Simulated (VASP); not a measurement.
# Li3Mn2Co2P4O16 (a cell with a defect) in VASP: single point with PBEsol

Aim: the single point of Li3Mn2Co2P4O16 (a cell with a defect) with PBEsol.

Program: VASP 6.6.1. These are calculated values, not measurements. Logs are shortened: lines on timing, memory, paths and dates and some standing lists are left out, and cuts for length are marked.

### Step 1. The cell of the first run

The cell holds a defect, 27 atoms: a = 4.777 Å, b = 6.085 Å, c = 10.442 Å, α = 90.13°, β = 90.00°, γ = 90.06°.

### Step 2. Single point, PBEsol, collinear spin, ferromagnetic start

The input, INCAR:

```
PREC = Accurate ; ENCUT = 650
EDIFF = 1E-6 ; ISMEAR = -1
SIGMA = 0.05 ; LREAL = False
LASPH = True ; NELM = 200
ALGO = Normal ; ISIF = 2
LWAVE = False ; LCHARG = True
ISPIN = 2 ; MAGMOM = 0 0 0 3.5 3.5 1.8 1.8 0 0 0 0 0 0 0 0 0 0 0 0 0 0 0 0 0 0 0 0
LORBIT = 11 ; LMAXMIX = 4
GGA = PS ; LELF = True
LVHAR = True ; NBANDS = 108
GGA_COMPAT = False
```

The input, KPOINTS:

```
regular mesh
0
Gamma
  2 2 1
```

The input, POSCAR:

```
Li3Mn2Co2P4O16
1.0
    4.7766070000      0.0000000000      0.0000000000
   -0.0063170000      6.0852070000      0.0000000000
   -0.0001470000     -0.0230160000     10.4417220000
Li Mn Co P O
3 2 2 4 16
Direct
    0.0119667565      0.4679676116      0.0295353582
    0.4113492158      1.0255897761      0.5094753528
    0.4545410949      0.4883217867      0.5404568327
    0.4820285370      0.2287147793      0.7897452164
    0.5249323690      0.7537116019      0.2342333956
    1.0672963757      0.7512306332      0.7470415320
   -0.0723619193      0.2235421906      0.2954685061
    0.5047321886      0.2358690295      0.1178253932
    0.4741994737      0.6855008395      0.9130390562
    0.0498963316      0.7241080212      0.4148070596
    0.9181650942      0.2254961442      0.6078690852
    0.3666270262      0.7001735052      0.0695479156
    0.5611961811      0.2801584569      0.9785454928
    0.1862068273      0.2717367408      0.1379178645
    0.7834112280      0.6509712872      0.9208825901
    0.7224097234      0.7613206203      0.3950976668
    0.2607579414      0.2606847176      0.6221962240
    0.7284990787      0.2029844076      0.4867109084
    0.1450563533      0.7752018450      0.5458678176
    0.6559271110      0.0446004491      0.1652313670
    0.6265970565      0.4238568972      0.2066804690
    0.2637516735      0.5246488080      0.8427441374
    0.4053705629      0.8824389446      0.8265399136
    0.1415722848      0.4874535705      0.3804257574
    0.1682390400      0.9280274025      0.3362376436
    0.8026528372      0.0406008312      0.6849349178
    0.7568377384      0.4298923372      0.6857776907
```

Potentials or basis: VASP PAW PBE potentials, release 64 (Li_sv, Mn_pv, Co, P, O).

The run is started by

```bash
> cat potpaw_PBE.64/Li_sv/POTCAR potpaw_PBE.64/Mn_pv/POTCAR potpaw_PBE.64/Co/POTCAR potpaw_PBE.64/P/POTCAR potpaw_PBE.64/O/POTCAR > POTCAR
> mpirun -np 1 vasp_std > vasp.out
```

OUTCAR:

```text
PREC = Accurate
   ENCUT = 650
   EDIFF = 1E-6
   ISMEAR = -1
   LREAL = False
   LASPH = True
   NELM = 200
   ISIF = 2
   ISPIN = 2
   LORBIT = 11
   GGA = PS

 ion  position               nearest neighbor table
   1  0.012  0.468  0.030-  14 1.85  15 1.93  12 2.24
   2  0.411  0.026  0.509-  18 1.87  17 1.99  19 2.02  25 2.23  10 2.70
   3  0.455  0.488  0.540-  17 1.87  27 2.13  24 2.24  18 2.25  10 2.74
   4  0.482  0.229  0.790-  13 2.03  17 2.05  27 2.10  22 2.15  23 2.17  26 2.20  11 2.82   9 3.06

   5  0.525  0.754  0.234-  12 1.91  16 1.93  20 2.01  21 2.08  25 2.27  10 2.96
   6  0.067  0.751  0.747-  22 1.95  23 1.98  19 2.14  26 2.26  15 2.35  27 2.53   9 2.64
   7  0.928  0.224  0.295-  14 2.08  24 2.10  21 2.10  20 2.17  25 2.18  18 2.22   8 2.74
   8  0.505  0.236  0.118-  20 1.46  13 1.50  14 1.55  21 1.58   7 2.74
   9  0.474  0.686  0.913-  15 1.49  23 1.54  22 1.58  12 1.72   6 2.64   4 3.06
  10  0.050  0.724  0.415-  19 1.47  24 1.55  25 1.59  16 1.59   2 2.70   3 2.74   5 2.96
  11  0.918  0.225  0.608-  26 1.49  18 1.56  17 1.66  27 1.67   4 2.82
  12  0.367  0.700  0.070-   9 1.72   5 1.91   1 2.24
  13  0.561  0.280  0.979-   8 1.50   4 2.03
  14  0.186  0.272  0.138-   8 1.55   1 1.85   7 2.08
  15  0.783  0.651  0.921-   9 1.49   1 1.93   6 2.35
  16  0.722  0.761  0.395-  10 1.59   5 1.93
  17  0.261  0.261  0.622-  11 1.66   3 1.87   2 1.99   4 2.05
  18  0.728  0.203  0.487-  11 1.56   2 1.87   7 2.22   3 2.25
  19  0.145  0.775  0.546-  10 1.47   2 2.02   6 2.14
  20  0.656  0.045  0.165-   8 1.46   5 2.01   7 2.17
  21  0.627  0.424  0.207-   8 1.58   5 2.08   7 2.10
  22  0.264  0.525  0.843-   9 1.58   6 1.95   4 2.15
  23  0.405  0.882  0.827-   9 1.54   6 1.98   4 2.17
  24  0.142  0.487  0.380-  10 1.55   7 2.10   3 2.24
  25  0.168  0.928  0.336-  10 1.59   7 2.18   2 2.23   5 2.27
  26  0.803  0.041  0.685-  11 1.49   4 2.20   6 2.26
  27  0.757  0.430  0.686-  11 1.67   4 2.10   3 2.13   6 2.53

  LATTYP: Found a triclinic cell.
 ALAT       =     7.7321026194
 B/A-ratio  =     0.6177630116
 C/A-ratio  =     1.3504408673
 COS(alpha) =     0.0000140781
 COS(beta)  =     0.0017434255
 COS(gamma) =     0.6169460281

  Lattice vectors:

 A1 = (   4.7702900000,   6.0852070000,   0.0000000000)
 A2 = (   4.7766070000,   0.0000000000,   0.0000000000)
 A3 = (   0.0001470000,   0.0230160000, -10.4417220000)

Analysis of symmetry for initial positions (statically):
=====================================================================
 Subroutine PRICEL returns:
 Original cell was already a primitive cell.

 Routine SETGRP: Setting up the symmetry group for a
 triclinic supercell.

 Subroutine GETGRP returns: Found  1 space group operations
 (whereof  1 operations were pure point group operations)
 out of a pool of  2 trial point group operations.

The static configuration has the point symmetry C_1 .

Analysis of symmetry for dynamics (positions and initial velocities):
=====================================================================
 Subroutine PRICEL returns:
 Original cell was already a primitive cell.

 Routine SETGRP: Setting up the symmetry group for a
 triclinic supercell.

 Subroutine GETGRP returns: Found  1 space group operations
 (whereof  1 operations were pure point group operations)
 out of a pool of  2 trial point group operations.

The dynamic configuration has the point symmetry C_1 .

Analysis of structural, dynamic, and magnetic symmetry:
=====================================================================
 Subroutine PRICEL returns:
 Original cell was already a primitive cell.

 Routine SETGRP: Setting up the symmetry group for a
 triclinic supercell.

 Subroutine GETGRP returns: Found  1 space group operations
 (whereof  1 operations were pure point group operations)
 out of a pool of  2 trial point group operations.

The overall configuration has the point symmetry C_1 .

 Subroutine INISYM returns: Found  1 space group operations
 (whereof  1 operations are pure point group operations),
 and found     1 'primitive' translations

----------------------------------------------------------------------------------------

                                     Primitive cell

  volume of cell :     303.5058

  direct lattice vectors                    reciprocal lattice vectors
     4.776607000  0.000000000  0.000000000     0.209353627  0.000217328  0.000003426
[... 104 lines left out ...]
   NGXF,Y,Z  is equivalent  to a cutoff of  27.84, 29.51, 28.66 a.u.
 SYSTEM =  unknown system
   PREC   = accura    normal or accurate (medium, high low for compatibility)
   ISTART =      0    job   : 0-new  1-cont  2-samecut
   ICHARG =      2    charge: 1-file 2-atom 10-const
   ISPIN  =      2    spin polarized calculation?
   LNONCOLLINEAR =      F non collinear calculations
   LSORBIT =      F    spin-orbit coupling
   LASPH  =      T    aspherical Exc in radial PAW
   ENCUT  =  650.0 eV  47.77 Ry    6.91 a.u.   9.93 12.65 21.71*2*pi/ulx,y,z
   NELM   =    200;   NELMIN=  2; NELMDL= -5     # of ELM steps
   EDIFF  = 0.1E-05   stopping-criterion for ELM
   LREAL  =      F    real-space projection
   EDIFFG = 0.1E-04   stopping-criterion for IOM
   NSW    =      0    number of steps for IOM
   IBRION =     -1    ionic relax: 0-MD 1-quasi-New 2-CG
   NFREE  =      0    steps in history (QN), initial steepest desc. (CG)
   ISIF   =      2    stress and relaxation
   ISYM   =      2    0-nonsym 1-usesym 2-fastsym
   POTIM  = 0.5000    time-step for ionic-motion
   TEBEG  =    0.0;   TEEND  =   0.0 temperature during run
   PSTRESS=    0.0 pullay stress
   NELECT =     169.0000    total number of electrons
   NUPDOWN=      -1.0000    fix difference up-down
   EMIN   =  10.00;   EMAX   =-10.00  energy-range for DOS
   EFERMI =   0.00;   METHOD = LEGACY
   ISMEAR =    -1;   SIGMA  =   0.05  broadening in eV -4-tet -1-fermi 0-gaus
   EFERMI_NEDOS =   21; number of points for ismear=-14 and -15
   IALGO  =     38    algorithm
   IMIX   =      4    mixing-type and parameters
     AMIX     =   0.40;   BMIX     =  1.00
     AMIX_MAG =   1.60;   BMIX_MAG =  1.00
  volume/ion in A,a.u.               =      11.24        75.86
  Fermi-wavevector in a.u.,A,eV,Ry     =   1.346836  2.545151 24.680524  1.813967
  Thomas-Fermi vector in A             =   2.474636
   LORBIT       =     11    0 simple, 1 ext, 2 COOP (PROOUT), +10 PAW based schemes
   GGA     = PS    functional components
   LHFCALC =     F    Hartree Fock is set to
   AEXX    =    0.0000 exact exchange contribution
   IVDW    =     0    specifies the selected vdW correction
   LEPSILON=     F    determine dielectric tensor
   LRPA    =     F    only Hartree local field effects (RPA)
 spin polarized calculation
  energy-cutoff  :      650.00
  volume of cell :      303.51
 maximum number of plane-waves:     11468
 NGX is ok and might be reduce to    40
   NGX = 19   NGY = 25   NGZ = 43

 number of electron     168.9999999 magnetization      10.5856138

 number of electron     168.9999998 magnetization       5.5430888

 Free energy of the ion-electron system (eV)
  ---------------------------------------------------
  ext. energy  EPLUGINS =         0.00000000
  ---------------------------------------------------
  free energy    TOTEN  =      -195.36791153 eV

  energy without entropy =     -195.29921227  energy(sigma->0) =     -195.33356190

 E-fermi :   4.0751     XC(G=0): -10.2384

 val. band max:        4.0395488583   @ k =   0.5000   0.0000   0.0000
 cond. band min:       4.0932271911   @ k =   0.0000   0.0000   0.0000
 fundamental gap:      0.0536783328
 Fermi energy:         4.0751323016

 spin component 1

 k-point     1 :       0.0000    0.0000    0.0000
  band No.  band energies     occupation
      1     -46.5784      1.00000
      2     -46.4986      1.00000
      3     -46.4134      1.00000
      4     -41.1049      1.00000
      5     -41.0234      1.00000
      6     -40.9925      1.00000
[... 385 lines left out ...]
     95       9.0487      0.00000
     96       9.4387      0.00000
 Fermi energy:         4.0751323016

 spin component 2

 k-point     1 :       0.0000    0.0000    0.0000
  band No.  band energies     occupation
      1     -45.6823      1.00000
      2     -45.5963      1.00000
      3     -45.5659      1.00000
      4     -42.6540      1.00000
      5     -42.3126      1.00000
      6     -41.9961      1.00000
[... 385 lines left out ...]
     95       9.2499      0.00000
     96       9.5061      0.00000
 [bands above 96 left out]

------------------------ aborting loop because EDIFF is reached ----------------------------------------

  FORCE on cell =-STRESS in cart. coord.  units (eV):
  Direction    XX          YY          ZZ          XY          YZ          ZX
  --------------------------------------------------------------------------------------
  -------------------------------------------------------------------------------------
  Total       -4.6787478      3.9570741     -2.4728699      1.7785332     -6.8562185      0.8789920
  in kB      -24.6986504     20.8890060    -13.0540376      9.3887024    -36.1933048      4.6401125
  external PRESSURE =      -5.6212273 kB  Pullay stress =       0.0000000 kB

 VOLUME and BASIS-vectors are now :
 -----------------------------------------------------------------------------
  energy-cutoff  :      650.00
  volume of cell :      303.51
      direct lattice vectors                 reciprocal lattice vectors
     4.776607000  0.000000000  0.000000000     0.209353627  0.000217328  0.000003426
    -0.006317000  6.085207000  0.000000000     0.000000000  0.164332947  0.000362228
    -0.000147000 -0.023016000 10.441722000     0.000000000  0.000000000  0.095769644

 POSITION                                       TOTAL-FORCE (eV/Angst)
 -----------------------------------------------------------------------------------
      0.05420      2.84700      0.30840        -0.116069      0.327034     -0.317275
      1.96462      0.14399      5.31980         0.238330     -0.383727     -0.205665
      2.16800      2.95910      5.64330         0.375344      0.177230     -0.265914
      2.30090      1.37360      8.24630         0.335140     -0.207349      0.857191
      2.50260      4.58110      2.44580        -0.070487     -1.027161     -1.349604
      0.31659      4.55420      7.80040        -1.736469     -0.125339     -0.624228
[... 19 lines left out ...]
      3.83360      0.23130      7.15190         0.664554     -3.472983      2.565477
      3.61230      2.60020      7.16070         1.893750     -0.230940     -1.490322
 -----------------------------------------------------------------------------------
    total drift:                                0.000337      0.000102     -0.000925

  FREE ENERGIE OF THE ION-ELECTRON SYSTEM (eV)
  ---------------------------------------------------
  free  energy   TOTEN  =      -195.3679115258 eV

  energy  without entropy=     -195.2992122651  energy(sigma->0) =     -195.33356190

 total charge

# of ion       s       p       d       tot
------------------------------------------
    1        2.018   0.053   0.000   2.071
    2        2.019   0.057   0.000   2.076
    3        2.013   0.049   0.000   2.062
    4        0.207   6.206   4.923  11.336
    5        0.248   6.262   4.871  11.381
    6        0.275   0.323   7.102   7.700
[... 19 lines left out ...]
   26        1.568   3.597   0.000   5.165
   27        1.559   3.472   0.000   5.031
--------------------------------------------------
tot         35.682  76.259  23.964 135.906

 magnetization (x)

# of ion       s       p       d       tot
------------------------------------------
    1        0.000   0.000   0.000   0.000
    2       -0.000  -0.000   0.000  -0.000
    3       -0.000  -0.000   0.000  -0.000
    4       -0.021  -0.028  -4.197  -4.245
    5        0.030   0.031   3.800   3.861
    6        0.010   0.014   2.547   2.570
[... 19 lines left out ...]
   26       -0.001   0.006   0.000   0.004
   27       -0.003  -0.001   0.000  -0.004
--------------------------------------------------
tot          0.069   0.586   4.745   5.400
```

Wall time 89 min (1 thread of Intel Xeon Platinum 8259CL at 2.50GHz (Skylake/Cascade Lake), shared host); peak memory 0.8 GiB.

What came out:

| Quantity | Value |
| --- | --- |
| Free energy | -195.3679 eV |
| Pressure | -0.6 GPa |
| Largest force | 6.110 eV/Å |
| Net moment | 5.54 μB per cell |
| Site moments | Li +0.00, -0.00 (each value once); Mn -4.25, +3.86; Co +2.57, +2.62; P +0.01, +0.00, -0.02 (each value once); O +0.04, -0.01, +0.07, +0.05, -0.02, +0.03, +0.06, +0.00, -0.00 (each value once) μB |
| Valence electrons inside the program's atomic spheres | Li 2.07, 2.08, 2.06; Mn 11.34, 11.38; Co 7.70, 7.66; P 2.51, 2.39, 2.44, 2.37; O 5.02, 5.18, 5.14, 5.15, 5.11, 5.07, 5.20, 5.21, 5.10, 5.12, 5.09, 5.08, 5.17, 5.03 (each value once) |

Forces in eV/Å, atoms in the order of the input:
```
Li  -0.116  0.327 -0.317
Li   0.238 -0.384 -0.206
Li   0.375  0.177 -0.266
Mn   0.335 -0.207  0.857
Mn  -0.070 -1.027 -1.350
Co  -1.736 -0.125 -0.624
Co   0.433  0.331 -0.136
P   -3.599  4.893 -0.663
P   -0.688  0.071  3.821
P   -2.554  0.592 -2.817
P   -0.618  3.850  1.493
O   -0.300  0.364 -3.306
O    0.921 -0.767 -0.903
O   -0.492 -1.605  0.429
O    0.870  0.585 -0.725
O    0.278 -0.930  0.505
O   -3.987 -1.152 -1.253
O    2.213  0.999 -2.208
O    1.307  0.178  3.958
O    1.826 -4.104  2.374
O    1.770  0.688  0.845
O    0.631 -1.116  0.452
O   -0.801  2.202 -0.287
O    0.173  0.872 -0.187
O    1.031 -1.007 -0.560
O    0.665 -3.473  2.565
O    1.894 -0.231 -1.490
```

Caveat: the k points lie up to 0.66 Å⁻¹ apart; the atoms stand as in a frame of molecular dynamics; the PAW data sets were made with another functional, which shifts forces and pressure a little; semilocal functionals often make such compounds metallic where correlation or magnetic order opens a gap, which also shifts bond lengths; the run started ferromagnetic, and an antiferromagnetic order may lie lower in energy.
